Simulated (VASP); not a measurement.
Crystal: V.

```
V
1.0
     3.50893    0.00000    0.00000
    -1.75447    3.03882    0.00000
     0.00000    0.00000    3.98100
V
3
Cartesian
  0.7909 0.0000 1.3270
  -0.3955 0.6850 2.6540
  1.3590 2.3539 0.0000
```

| Quantity | Value |
| --- | --- |
| Program | VASP 6.6.1 |
| Task | relaxation of cell and atoms |
| Functional | r2SCAN |
| Potentials or basis | VASP PAW PBE potentials, release 64 (V_sv) |
| Cutoff | 600 eV |
| k mesh | 6 × 6 × 4 |
| Occupations | gaussian, width 0.1 eV |
| Spin | no spin polarisation |

At the start: pressure 23.4 GPa; volume 14.15 Å³/atom.

Question: How do energy, volume and symmetry change on relaxing?

Answer: Over 25 steps the energy falls by 1756.7 meV/atom and the volume is 13.25 Å³/atom (-6.4 %); space group P3_121 (No. 152, to 0.1 Å) before, R-3m (No. 166, to 0.1 Å).

The path:
| step | energy change (eV) | largest force (eV/Å) | pressure (GPa) | volume (Å³) |
| --- | --- | --- | --- | --- |
| 1 | 0.0000 | 5.0817 | 23.38 | 42.45 |
| 2 | -1.2118 | 1.0172 | -21.35 | 56.41 |
| 3 | -1.4420 | 1.7905 | -12.10 | 50.76 |
| 4 | -2.3590 | 1.4658 | -3.64 | 44.84 |
| 5 | -2.5402 | 0.2423 | 10.09 | 40.66 |
| 6 | -2.5616 | 0.6443 | 5.65 | 41.73 |
| 7 | -2.5620 | 0.5760 | 6.36 | 41.54 |
| 8 | -2.7158 | 0.5843 | 0.61 | 42.98 |
| 9 | -2.7197 | 0.7592 | -0.44 | 43.26 |
| 10 | -2.9270 | 1.1231 | -3.29 | 43.86 |
| 11 | -3.6944 | 1.8004 | -10.43 | 45.07 |
| 12 | -3.8766 | 1.9147 | -4.38 | 44.40 |
| 13 | -4.0129 | 2.2176 | -10.82 | 45.27 |
| 14 | -4.2186 | 2.1907 | -8.84 | 44.47 |
| 15 | -4.2847 | 2.1761 | -7.19 | 43.91 |
| 16 | -4.2635 | 1.9678 | -0.88 | 42.62 |
| 17 | -4.2955 | 2.1394 | -5.20 | 43.41 |
| 18 | -4.4901 | 2.0625 | -4.28 | 42.71 |
| 19 | -4.9530 | 1.4777 | -0.09 | 40.65 |
| 20 | -5.0586 | 0.0038 | 18.52 | 36.66 |
| 21 | -5.1619 | 0.5939 | 9.29 | 38.25 |
| 22 | -5.2518 | 0.1648 | -1.95 | 40.17 |
| 23 | -5.2518 | 0.1641 | -1.99 | 40.18 |
| 24 | -5.2662 | 0.0901 | -0.91 | 39.93 |
| 25 | -5.2702 | 0.0278 | 0.07 | 39.74 |

Final structure:
```
CELL_PARAMETERS angstrom
4.14524 0.00000 0.00000
-2.07262 3.58988 0.00000
0.00000 0.00000 2.67030
ATOMIC_POSITIONS crystal
V 0.33448 0.00000 0.33333
V 0.00000 0.33448 0.66667
V 0.66552 0.66552 0.00000
```

Caveat: the k points lie up to 0.59 Å⁻¹ apart in the final cell, too coarse for converged energies and pressures of a metal; a cell axis changed by over 15 % at a fixed basis, so the end point is rough; the PAW data sets were made with another functional, which shifts forces and pressure a little.

The r2SCAN cell relaxation behind this (3 atoms in its input) took 50 min of wall time on one MPI rank of Intel Xeon Platinum 8375C (Ice Lake). The command was `mpirun -np 1 vasp_std > vasp.out`. The host was shared with other jobs, which can slow a run.
